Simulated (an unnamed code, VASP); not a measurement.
PtS2 in VASP and in the unnamed code

Contents of INCAR:

```
SYSTEM = PtS2
  PREC = Accurate
  ENCUT = 600
  EDIFF = 1E-6
  ISMEAR = -1
  SIGMA = 0.05
  LREAL = .FALSE.
  LASPH = .TRUE.
  NELM = 80
  ALGO = Normal
  ISIF = 3
  LWAVE = .FALSE.
  LCHARG = .FALSE.
  GGA = PE
  IBRION = 2
  NSW = 80
  EDIFFG = -0.05
```

File KPOINTS:

```
Automatic mesh
0
G
  9 9 6
  0 0 0
```

The input POSCAR:

```
PtS2
1.0
    3.5432000000      0.0000000000      0.0000000000
   -1.7716000000      3.0685012107      0.0000000000
    0.0000000000      0.0000000000      5.0388000000
Pt S
1 2
Direct
    0.0000000000      0.0000000000      0.0000000000
    0.3333333333      0.6666666667      0.2270000000
    0.6666666667      0.3333333333      0.7730000000
```

Input for the unnamed code:

```yaml
crystal:
  lattice:
    a: 3.5432
    b: 3.5432
    c: 5.0388
    alpha: 90.0
    beta: 90.0
    gamma: 120.0
  space_group: 164
  atoms:
    - { symbol: Pt, position: [0.0, 0.0, 0.0] }
    - { symbol: S, position: [0.3333333333333333, 0.6666666666666666, 0.227] }
basis:
  ecutwfc: 517.016338673772
kpoints:
  mp_grid:
    grid: [9, 9, 6]
hamiltonian:
  xc: pbe
  dispersion: none
scf:
  occupations:
    method: fermi_dirac
    width: 0.05
relax:
  f_tol: 0.05
  max_steps: 60
  cell: {}
```

Alike in both runs: task relaxation of cell and atoms; functional PBE; k mesh 9 × 9 × 6; occupations fermi-dirac, width 0.05 eV; no spin polarisation.

|  | VASP | unnamed code |
| --- | --- | --- |
| version | VASP 6.6.1 | unnamed code |
| potentials or method | VASP PAW PBE potentials, release 64 (Pt, S), cutoff 600 eV | plane waves, PAW |
| valence electrons in the cell | 22 | 30 |

|  | VASP | unnamed code | unnamed code less VASP |
| --- | --- | --- | --- |
| relaxed volume (Å³/atom) | 23.13 | 23.86 | +0.734 |
| relaxed length of the cell vector where the two differ most in proportion (Å) | 6.264 | 6.461 | +0.1974 |

VASP's potentials hold 22 valence electrons a cell and the unnamed code's 30, so a difference there can come from the potentials and not from the codes.

Spin-orbit coupling is off throughout. Noted on VASP's run: the volume moved by over 15 %.
